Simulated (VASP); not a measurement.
Crystal: As.

```
CELL_PARAMETERS angstrom
0.00000 2.09161 2.09161
2.09161 0.00000 2.09161
2.09161 2.09161 0.00000
ATOMIC_POSITIONS crystal
As 0.00000 0.00000 0.00000
```

This isn't the form of As at room conditions, which is rhombohedral.

* Program: VASP 6.6.1
* Task: relaxation of cell and atoms
* Functional: RPBE
* Potentials or basis: VASP PAW PBE potentials, release 64 (As)
* Cutoff: 500 eV
* k mesh: 13 × 13 × 13
* Occupations: fermi-dirac, width 0.1 eV
* Spin: no spin polarisation

At the start: pressure 6.6 GPa; volume 18.30 Å³/atom.

**Question.** Where does the relaxation end?

**Answer.** Over 3 steps the energy falls by 27.8 meV/atom and the volume is 19.74 Å³/atom (+7.8 %); space group Fm-3m (No. 225, to 0.1 Å) before and after.

The path:
| step | energy change (eV) | largest force (eV/Å) | pressure (GPa) | volume (Å³) |
| --- | --- | --- | --- | --- |
| 1 | 0.0000 | 0.0000 | 6.61 | 18.30 |
| 2 | -0.0233 | 0.0000 | -2.20 | 20.37 |
| 3 | -0.0278 | 0.0000 | 0.01 | 19.74 |

Final structure:
```xyz
1
Lattice="0.0000 2.1449 2.1449 2.1449 0.0000 2.1449 2.1449 2.1449 0.0000" Properties=species:S:1:pos:R:3 pbc="T T T"
As    0.0000    0.0000    0.0000
```

Caveat: the PAW data sets were made with another functional, which shifts forces and pressure a little; an odd number of electrons without spin polarisation forces a metal; a magnetic or distorted state may lie lower.

Timing: the RPBE cell relaxation behind this needed 14 s of wall time on one MPI rank of Intel Xeon 8481C. Command: `mpirun -np 1 vasp_std > vasp.out`. The host was shared, so the time is rough.
